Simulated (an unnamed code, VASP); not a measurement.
**Two plane-wave programs on Li2O**

File INCAR:

```
SYSTEM = Li2O
  PREC = Accurate
  ENCUT = 750
  EDIFF = 1E-6
  ISMEAR = 0
  SIGMA = 0.05
  LREAL = .False.
  LASPH = .True.
  NELM = 120
  ALGO = Normal
  ISIF = 2
  LWAVE = .False.
  LCHARG = .False.
  NBANDS = 13
  GGA_COMPAT = .False.
```

The input KPOINTS:

```
regular mesh
0
Gamma
  10 10 10
  0 0 0
```

Contents of POSCAR:

```
Li2O
1.0
    0.0000000000      2.2467441969      2.2467441969
    2.2467441969      0.0000000000      2.2467441969
    2.2467441969      2.2467441969      0.0000000000
Li O
2 1
Direct
    0.2031321812      0.2552075354      0.2447924646
    0.7031321812      0.7552075354      0.7447924646
    0.0406603741     -0.0045178193      0.0045178193
```

Input for the unnamed code:

```yaml
crystal:
  lattice:
    - [0.0, 2.2467441969, 2.2467441969]
    - [2.2467441969, 0.0, 2.2467441969]
    - [2.2467441969, 2.2467441969, 0.0]
  atoms:
    - { symbol: Li, position: [0.2031321812, 0.2552075354, 0.2447924646] }
    - { symbol: Li, position: [0.7031321812, 0.7552075354, 0.7447924646] }
    - { symbol: O, position: [0.0406603741, -0.0045178193, 0.0045178193] }
basis:
  ecutwfc: 520.0
kpoints:
  mp_grid: { grid: [10, 10, 10] }
hamiltonian:
  xc: lda
  pseudopotentials: { kind: paw }
scf:
  occupations: { method: gaussian, width: 0.05 }
output:
  forces: true
  stress: true
  eigenvalues: true
```

Change from the starting cell: mode 5 frozen in at -0.117 Å and mode 6 at -0.094 Å (largest displacements).

Alike in both runs: task single point; functional LDA; k mesh 10 × 10 × 10; occupations gaussian, width 0.05 eV; no spin polarisation.

```csv
,VASP,unnamed code
version,VASP 6.6.1,unnamed code
potentials or method,"VASP PAW LDA potentials, release 64 (Li_sv, O)","scalar-relativistic, plane waves, PAW"
plane-wave cutoff (eV),750,520
valence electrons in the cell,12,12
```

|  | VASP | unnamed code | unnamed code less VASP |
| --- | --- | --- | --- |
| gap on the k mesh at the Fermi level (eV) | 4.76 | 4.77 | +0.009 |
| least direct gap on the mesh (eV) | 5.71 | 5.70 | -0.006 |
| pressure (GPa) | 5.1 | 5.4 | +0.32 |
| traceless stress, the component that is largest in VASP (GPa) | 4.99 | 4.91 | -0.080 |
| rms of the force components (eV/Å) | 0.882 | 0.871 | -0.0107 |

LDA's correlation is that of Perdew and Zunger in VASP and of Perdew and Wang (1992) in the unnamed code. Atom by atom the forces differ by 0.011 eV/Å (rms over components).

Run times:

|  | unnamed code | VASP |
| --- | --- | --- |
| wall time | 12 s | not given |
| run on | 1 thread | 1 core |
| processor | Arm Neoverse N1 | AMD EPYC 9R45 (Zen 5) |
| launch command | `dft run input.yaml --threads 1 --pin off --max-ram 2048MiB --backend cpu --events-out ev --progress --plain --runs-dir out` | `mpirun -np 1 vasp_std > vasp.out` |

Each time is that of a single run on a shared host, so it is rough. A time includes anything else that the run computed. The unnamed code was a development build.
